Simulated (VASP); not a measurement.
A run of VASP 6.6.1:

The input INCAR:

```
SYSTEM = GaAs
PREC = Accurate
ENCUT = 500
EDIFF = 1E-6
ISMEAR = 0
SIGMA = 0.01
LREAL = .False.
LASPH = .True.
NELM = 120
ALGO = Normal
ISIF = 2
LWAVE = .False.
LCHARG = .False.
GGA = PE
NBANDS = 16
GGA_COMPAT = .False.
```

KPOINTS

```
regular mesh
0
Gamma
  10 10 10
  0 0 0
```

Contents of POSCAR:

```
GaAs
1.0
    0.0000000000      2.8729562188      2.8729562188
    2.8729562188      0.0000000000      2.8729562188
    2.8729562188      2.8729562188      0.0000000000
Ga As
1 1
Direct
    0.0000000000      0.0000000000      0.0000000000
    0.2500000000      0.2500000000      0.2500000000
```

Potentials or basis: VASP PAW PBE potentials, release 64 (Ga_d, As).

The run is started by

```bash
$ cat potpaw_PBE.64/Ga_d/POTCAR potpaw_PBE.64/As/POTCAR > POTCAR
$ mpirun -np 1 vasp_std > vasp.out
```

Hardware: 1 thread of Intel Xeon 8481C (shared host).

Question: Estimate the wall time of this run.

Answer: Run time: 28 s on 1 thread of Intel Xeon 8481C, with other jobs on the host, peak memory 0.19 GiB. Counts: scf iterations 12, k points 47.
